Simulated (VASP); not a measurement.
# TiW2 in VASP: notebook

Runs on TiW2. Level: PBE. Tasks: single point.

All numbers are computed with VASP 6.6.1; they aren't measurements. Logs are shortened: lines on timing, memory, paths and dates and some standing lists are left out, and cuts for length are marked.

## (1) The cell of the first run

The typed cell holds 6 atoms: a = 3.173 Å, b = 5.298 Å, c = 6.352 Å, α = 107.43°, β = 90.00°, γ = 107.40°.

## (2) Single point, PBE

INCAR

```
SYSTEM = TiW2
ALGO = Fast ; EDIFF = 1E-6
ENCUT = 520 ; GGA = PE
ISIF = 2 ; ISMEAR = 0
LASPH = .True. ; LCHARG = .True.
LELF = .True. ; LREAL = .False.
LVHAR = .True. ; LWAVE = .False.
NBANDS = 49 ; NELM = 60
PREC = Accurate ; SIGMA = 0.2
```

KPOINTS

```
k-points
0
Gamma
  8 8 4
  0 0 0
```

POSCAR

```
TiW2
1.0
   -3.1734525852     -0.0000659331     -0.0006600828
    1.5857157419      1.5874508141     -4.7993861428
   -0.0001318536     -6.3515211944     -0.0006251778
Ti W
2 4
Direct
    0.4999993963      0.0000283485      0.7500115073
    0.5000292286     -0.0000145463      0.2500037198
    0.1724556313      0.3450571402      0.5862589570
    0.1724492963      0.3450385748      0.0862493695
    0.8275304976      0.6549523649      0.9137354791
    0.8275359498      0.6549381178      0.4137409672
```

Potentials or basis: VASP PAW PBE potentials, release 64 (Ti_sv, W_sv).

Started as:

```sh
$ cat potpaw_PBE.64/Ti_sv/POTCAR potpaw_PBE.64/W_sv/POTCAR > POTCAR
$ mpirun -np 1 vasp_std > vasp.out
```

OUTCAR:

```text
SYSTEM = TiW2
   EDIFF = 1E-6
   ENCUT = 520
   GGA = PE
   ISIF = 2
   ISMEAR = 0
   LASPH = .True.
   LREAL = .False.
   NELM = 60
   PREC = Accurate

 ion  position               nearest neighbor table
   1  0.500  0.000  0.750-   3 2.79   5 2.79   4 2.79   6 2.79   3 2.79   5 2.79   4 2.79   6 2.79
                             5 3.14   3 3.14
   2  0.500  1.000  0.250-   6 2.79   4 2.79   5 2.79   3 2.79   4 2.79   6 2.79   3 2.79   5 2.79
                             4 3.14   6 3.14
   3  0.172  0.345  0.586-   6 2.69   5 2.69   6 2.69   5 2.69   1 2.79   2 2.79   1 2.79   2 2.79
                             1 3.14   4 3.18   4 3.18   6 3.31
   4  0.172  0.345  0.086-   5 2.69   6 2.69   5 2.69   6 2.69   1 2.79   2 2.79   2 2.79   1 2.79
                             2 3.14   3 3.18   3 3.18   5 3.31
   5  0.828  0.655  0.914-   4 2.69   3 2.69   4 2.69   3 2.69   1 2.79   2 2.79   1 2.79   2 2.79
                             1 3.14   6 3.18   6 3.18   4 3.31
   6  0.828  0.655  0.414-   3 2.69   4 2.69   3 2.69   4 2.69   2 2.79   1 2.79   2 2.79   1 2.79
                             2 3.14   5 3.18   5 3.18   3 3.31

  LATTYP: Found a triclinic cell.
 ALAT       =     5.2979809219
 B/A-ratio  =     1.1988569457
 C/A-ratio  =     0.5989928430
 COS(alpha) =     0.0000415563
 COS(beta)  =     0.2991234647
 COS(gamma) =     0.2995502147

  Lattice vectors:

 A1 = (   1.5857157419,   1.5874508141,  -4.7993861428)
 A2 = (   0.0001318536,   6.3515211944,   0.0006251778)
 A3 = (   3.1734525852,   0.0000659331,   0.0006600828)

Analysis of symmetry for initial positions (statically):
=====================================================================
 Subroutine PRICEL returns:
 Original cell was already a primitive cell.

 Routine SETGRP: Setting up the symmetry group for a
 triclinic supercell.

 Subroutine GETGRP returns: Found  1 space group operations
 (whereof  1 operations were pure point group operations)
 out of a pool of  2 trial point group operations.

The static configuration has the point symmetry C_1 .

Analysis of symmetry for dynamics (positions and initial velocities):
=====================================================================
 Subroutine PRICEL returns:
 Original cell was already a primitive cell.

 Routine SETGRP: Setting up the symmetry group for a
 triclinic supercell.

 Subroutine GETGRP returns: Found  1 space group operations
 (whereof  1 operations were pure point group operations)
 out of a pool of  2 trial point group operations.

The dynamic configuration has the point symmetry C_1 .

 Subroutine INISYM returns: Found  1 space group operations
 (whereof  1 operations are pure point group operations),
 and found     1 'primitive' translations

----------------------------------------------------------------------------------------

                                     Primitive cell

  volume of cell :      96.7474

  direct lattice vectors                    reciprocal lattice vectors
    -3.173452585 -0.000065933 -0.000660083    -0.315092556  0.000016788 -0.104100933
     1.585715742  1.587450814 -4.799386143     0.000043334  0.000020506 -0.208338880
    -0.000131854 -6.351521194 -0.000625178     0.000014102 -0.157437473 -0.052069552

  length of vectors
     3.173452655  5.297980922  6.351521227     0.331843824  0.208338885  0.165824595

  position of ions in fractional coordinates (direct lattice)
     0.499999396  0.000028349  0.750011507
     0.500029229  0.999985454  0.250003720
     0.172455631  0.345057140  0.586258957
     0.172449296  0.345038575  0.086249370
     0.827530498  0.654952365  0.913735479
     0.827535950  0.654938118  0.413740967

  ion indices of the primitive-cell ions
   primitive index   ion index
                 1           1
                 2           2
                 3           3
                 4           4
                 5           5
                 6           6

----------------------------------------------------------------------------------------

 KPOINTS: k-points

Automatic generation of k-mesh.
 Grid dimensions read from file:
 generate k-points for:    8    8    4

 Generating k-lattice:

  Cartesian coordinates                     Fractional coordinates (reciprocal lattice)
    -0.039386569  0.000002098 -0.013012617     0.125000000 -0.000000000  0.000000000
     0.000005417  0.000002563 -0.026042360     0.000000000  0.125000000 -0.000000000
     0.000003525 -0.039359368 -0.013017388     0.000000000  0.000000000  0.250000000

  Length of vectors
     0.041480478  0.026042361  0.041456149

  Shift w.r.t. Gamma in fractional coordinates (k-lattice)
     0.000000000  0.000000000  0.000000000

 Subroutine IBZKPT returns following result:
 ===========================================

 Found    132 irreducible k-points:

 Following reciprocal coordinates:
            Coordinates               Weight
  0.000000  0.000000  0.000000      1.000000
  0.125000  0.000000  0.000000      2.000000
  0.250000  0.000000  0.000000      2.000000
  0.375000  0.000000 -0.000000      2.000000
  0.500000  0.000000  0.000000      1.000000
 -0.000000  0.125000 -0.000000      2.000000
[... 16 lines left out ...]
  0.125000  0.375000 -0.000000      2.000000
  0.250000  0.375000 -0.000000      2.000000
 [... further k-points ...]
   k-points           NKPTS =    132   k-points in BZ     NKDIM =    132   number of bands    NBANDS=     49
   number of dos      NEDOS =    301   number of ions     NIONS =      6
   total plane-waves  NPLWV =  46080
   dimension x,y,z NGX =    24 NGY =   40 NGZ =   48
   dimension x,y,z NGXF=    48 NGYF=   80 NGZF=   96
   ions per type =               2   4
   NGX,Y,Z   is equivalent  to a cutoff of  12.57, 12.55, 12.56 a.u.
   NGXF,Y,Z  is equivalent  to a cutoff of  25.15, 25.10, 25.13 a.u.
 SYSTEM =  TiW2
   PREC   = accura    normal or accurate (medium, high low for compatibility)
   ISTART =      0    job   : 0-new  1-cont  2-samecut
   ICHARG =      2    charge: 1-file 2-atom 10-const
   ISPIN  =      1    spin polarized calculation?
   LNONCOLLINEAR =      F non collinear calculations
   LSORBIT =      F    spin-orbit coupling
   LASPH  =      T    aspherical Exc in radial PAW
   ENCUT  =  520.0 eV  38.22 Ry    6.18 a.u.   5.90  9.85 11.81*2*pi/ulx,y,z
   NELM   =     60;   NELMIN=  2; NELMDL= -5     # of ELM steps
   EDIFF  = 0.1E-05   stopping-criterion for ELM
   LREAL  =      F    real-space projection
   EDIFFG = 0.1E-04   stopping-criterion for IOM
   NSW    =      0    number of steps for IOM
   IBRION =     -1    ionic relax: 0-MD 1-quasi-New 2-CG
   NFREE  =      0    steps in history (QN), initial steepest desc. (CG)
   ISIF   =      2    stress and relaxation
   ISYM   =      2    0-nonsym 1-usesym 2-fastsym
   POTIM  = 0.5000    time-step for ionic-motion
   TEBEG  =    0.0;   TEEND  =   0.0 temperature during run
   PSTRESS=    0.0 pullay stress
   NELECT =      80.0000    total number of electrons
   NUPDOWN=      -1.0000    fix difference up-down
   EMIN   =  10.00;   EMAX   =-10.00  energy-range for DOS
   EFERMI =   0.00;   METHOD = LEGACY
   ISMEAR =     0;   SIGMA  =   0.20  broadening in eV -4-tet -1-fermi 0-gaus
   EFERMI_NEDOS =   21; number of points for ismear=-14 and -15
   IALGO  =     68    algorithm
   IMIX   =      4    mixing-type and parameters
     AMIX     =   0.40;   BMIX     =  1.00
     AMIX_MAG =   1.60;   BMIX_MAG =  1.00
  volume/ion in A,a.u.               =      16.12       108.81
  Fermi-wavevector in a.u.,A,eV,Ry     =   1.536591  2.903736 32.124887  2.361113
  Thomas-Fermi vector in A             =   2.643219
   LORBIT       =      0    0 simple, 1 ext, 2 COOP (PROOUT), +10 PAW based schemes
   GGA     = PE    functional components
   LHFCALC =     F    Hartree Fock is set to
   AEXX    =    0.0000 exact exchange contribution
   IVDW    =     0    specifies the selected vdW correction
   LEPSILON=     F    determine dielectric tensor
   LRPA    =     F    only Hartree local field effects (RPA)
 non-spin polarized calculation
 RMM-DIIS sequential band-by-band and
 Gauss-broadening in eV      SIGMA  =   0.20
  energy-cutoff  :      520.00
  volume of cell :       96.75
 maximum number of plane-waves:      2632
   NGX = 11   NGY = 19   NGZ = 23

 number of electron      80.0000009 magnetization

 Free energy of the ion-electron system (eV)
  ---------------------------------------------------
  ext. energy  EPLUGINS =         0.00000000
  ---------------------------------------------------
  free energy    TOTEN  =       -67.81753153 eV

  energy without entropy =      -67.70168957  energy(sigma->0) =      -67.75961055

 E-fermi :   9.8397     XC(G=0): -12.9825

 val. band max:        9.8187851412   @ k =  -0.3750  -0.2500   0.2500
 cond. band min:       9.8411772780   @ k =  -0.0000   0.1250  -0.0000
 fundamental gap:      0.0223921368
 Fermi energy:         9.8396888151

 k-point     1 :       0.0000    0.0000    0.0000
  band No.  band energies     occupation
      1     -63.4605      2.00000
      2     -63.3794      2.00000
      3     -63.3770      2.00000
      4     -63.3125      2.00000
      5     -46.3739      2.00000
      6     -46.3600      2.00000
[... 41 lines left out ...]
     48      12.8301      0.00000
     49      12.8566      0.00000

 k-point     2 :       0.1250    0.0000    0.0000
  band No.  band energies     occupation
      1     -63.4537      2.00000
      2     -63.3781      2.00000
      3     -63.3757      2.00000
      4     -63.3169      2.00000
      5     -46.3718      2.00000
      6     -46.3578      2.00000
[... 41 lines left out ...]
     48      12.5613      0.00000
     49      12.9043      0.00000

 k-point     3 :       0.2500    0.0000    0.0000
  band No.  band energies     occupation
      1     -63.4347      2.00000
      2     -63.3750      2.00000
      3     -63.3727      2.00000
      4     -63.3300      2.00000
      5     -46.3668      2.00000
      6     -46.3524      2.00000
[... 1081 lines left out ...]
     48      12.8785      0.00000
     49      13.3149      0.00000

 k-point    24 :       0.2500    0.3750   -0.0000
  band No.  band energies     occupation
      1     -63.4327      2.00000
      2     -63.3750      2.00000
      3     -63.3728      2.00000
      4     -63.3320      2.00000
      5     -46.3671      2.00000
      6     -46.3524      2.00000
[... 41 lines left out ...]
     48      12.8251      0.00000
     49      13.2678      0.00000

 [... further k-points ...]

------------------------ aborting loop because EDIFF is reached ----------------------------------------

  FORCE on cell =-STRESS in cart. coord.  units (eV):
  Direction    XX          YY          ZZ          XY          YZ          ZX
  --------------------------------------------------------------------------------------
  -------------------------------------------------------------------------------------
  Total        0.2239694      0.1473758      0.0891860     -0.0012946     -0.0058573     -0.0114672
  in kB        3.7090249      2.4406032      1.4769571     -0.0214383     -0.0969986     -0.1899008
  external PRESSURE =       2.5421951 kB  Pullay stress =       0.0000000 kB

 VOLUME and BASIS-vectors are now :
 -----------------------------------------------------------------------------
  energy-cutoff  :      520.00
  volume of cell :       96.75
      direct lattice vectors                 reciprocal lattice vectors
    -3.173452585 -0.000065933 -0.000660083    -0.315092556  0.000016788 -0.104100933
     1.585715742  1.587450814 -4.799386143     0.000043334  0.000020506 -0.208338880
    -0.000131854 -6.351521194 -0.000625178     0.000014102 -0.157437473 -0.052069552

 POSITION                                       TOTAL-FORCE (eV/Angst)
 -----------------------------------------------------------------------------------
     -1.58678     -4.76370     -0.00093        -0.000232      0.000495      0.001481
     -0.00116     -0.00051     -4.79980         0.001075      0.000425     -0.000415
     -0.00019     -3.17589     -1.65654        -0.002257      0.000259      0.037192
     -0.00014     -0.00009     -1.65614        -0.002459     -0.000618      0.036236
     -1.58768     -4.76396     -3.14449         0.001838     -0.000851     -0.037104
     -1.58765     -1.58826     -3.14411         0.002034      0.000289     -0.037390
 -----------------------------------------------------------------------------------
    total drift:                                0.000011      0.000053      0.000005

  FREE ENERGIE OF THE ION-ELECTRON SYSTEM (eV)
  ---------------------------------------------------
  free  energy   TOTEN  =       -67.8175315309 eV

  energy  without entropy=      -67.7016895700  energy(sigma->0) =      -67.75961055
```

Wall time 11 min (1 thread of Intel Xeon 6975P-C (Granite Rapids), shared host); peak memory 0.56 GiB.

What came out:

- Free energy: -67.8175 eV
- Pressure: 0.3 GPa
- Largest force: 0.037 eV/Å
- Band gap on the k mesh: zero (bands 40 and 41 overlap by 1.22 eV)

Forces on the atoms (eV/Å):
```
Ti   0.000  0.000  0.001
Ti   0.001  0.000  0.000
W   -0.002  0.000  0.037
W   -0.002 -0.001  0.036
W    0.002 -0.001 -0.037
W    0.002  0.000 -0.037
```

Caveat: spin-orbit coupling is left out, which moves the levels of the heavy elements.

## (3) Single point, PBE

INCAR

```
SYSTEM = TiW2
PREC = Accurate
ENCUT = 520
EDIFF = 1E-7
ISMEAR = 0
SIGMA = 0.1
LREAL = .FALSE.
LASPH = .TRUE.
NELM = 60
ALGO = Fast
ISIF = 2
LWAVE = .FALSE.
LCHARG = .FALSE.
GGA = PE
NBANDS = 27
```

KPOINTS

```
Automatic mesh
0
G
  20 20 20
  0 0 0
```

POSCAR

```
TiW2
1.0
   -1.5871971000      1.5871971000      4.7993902000
    1.5871971000     -1.5871971000      4.7993902000
    1.5871971000      1.5871971000     -4.7993902000
Ti W
1 2
Direct
    0.5000000000      0.5000000000      0.0000000000
    0.8275780000      0.8275780000      0.0000000000
    0.1724220000      0.1724220000      0.0000000000
```

Potentials or basis: VASP PAW PBE potentials, release 64 (Ti_sv, W_sv).

Started as:

```sh
$ cat potpaw_PBE.64/Ti_sv/POTCAR potpaw_PBE.64/W_sv/POTCAR > POTCAR
$ mpirun -np 1 vasp_std > vasp.out
```

Run time: 45 min. Hardware: 1 thread of Intel Xeon 6975P-C (Granite Rapids), shared host; peak memory 0.86 GiB.

The run converged. Its results:

| Property | Result |
| --- | --- |
| Free energy | -33.8895 eV |
| Pressure | 0.2 GPa |
| Largest force | 0.035 eV/Å |
| Band gap on the k mesh | zero (bands 20 and 21 overlap by 1.38 eV) |

Forces in eV/Å, atoms in the order of the input:
```
Ti   0.000  0.000  0.000
W    0.000  0.000  0.035
W    0.000  0.000 -0.035
```

Stress tensor (GPa, compression positive):
```
0.27 0.00 0.00
0.00 0.27 0.00
0.00 0.00 0.18
```

Levels at points of the mesh, in eV from the Fermi level:
| k point | band 18 | band 19 | band 20 | band 21 | band 22 | band 23 |
| --- | --- | --- | --- | --- | --- | --- |
| (0.00, 0.00, 0.00) | 0.06 | 0.06 | 0.07 | 1.90 | 1.90 | 2.15 |
| (0.50, 0.00, 0.00) | -1.13 | -0.61 | 0.44 | 1.24 | 1.59 | 1.74 |
| (0.50, 0.50, 0.00) | -1.45 | -0.95 | -0.06 | 1.52 | 3.02 | 3.50 |
| (0.50, 0.50, 0.50) | -0.15 | 0.56 | 0.59 | 0.59 | 0.59 | 0.88 |

Caveat: spin-orbit coupling is left out, which moves the levels of the heavy elements.

The gap in the log of VASP goes by the Fermi energy; the results here count the filled bands.